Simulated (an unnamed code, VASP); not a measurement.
# WS2 in VASP and in the unnamed code

```
W S
1.0
     1.53125    0.88407    6.03958
    -1.53125    0.88407    6.03958
     0.00000   -1.76814    6.03958
W S
1 2
Direct
  0.99934 0.99934 0.99934
  0.75278 0.75278 0.75278
  0.57917 0.57917 0.57917
```

Alike in both runs: task single point; functional PBE; dispersion D3(BJ); k mesh 12 × 12 × 12; occupations gaussian, width 0.05 eV; no spin polarisation.

|  | VASP | unnamed code |
| --- | --- | --- |
| version | VASP 6.6.1 | unnamed code |
| potentials or method | VASP PAW PBE potentials, release 64 (W_sv, S) | scalar-relativistic, plane waves, PAW |
| plane-wave cutoff (eV) | 520 | 420 |
| valence electrons in the cell | 26 | 26 |

VASP gave:

```
gap on the k mesh at the Fermi level (eV)                     : 0.96
least direct gap on the mesh (eV)                             : 2.31
pressure (GPa)                                                : 11.4
traceless stress, the component that is largest in VASP (GPa) : -3.57
rms of the force components (eV/Å)                            : 0.350
```

Task: Which values does the unnamed code return?

Result: gap on the k mesh at the Fermi level (eV): 0.94; least direct gap on the mesh (eV): 2.30; pressure (GPa): 11.5; traceless stress, the component that is largest in VASP (GPa): -3.55; rms of the force components (eV/Å): 0.350.

Atom by atom the forces differ by 0.000 eV/Å (rms over components).

Neither program's run includes spin-orbit coupling.

Time and hardware:

|  | VASP | unnamed code |
| --- | --- | --- |
| wall time | not given | 18 s |
| run on | 1 core | 1 thread |
| processor | Intel Xeon 6975P-C (Granite Rapids) | Arm Neoverse V1 |
| launch command | `mpirun -np 1 vasp_std > vasp.out` | `dft run input.yaml --threads 1 --pin off --max-ram 2048MiB --backend cpu --events-out ev --progress --plain --runs-dir out` |

Each time is that of a single run on a shared host, so it is rough. A run may also have computed things that aren't shown. The unnamed code was a development build. These times show the scale of the cost.
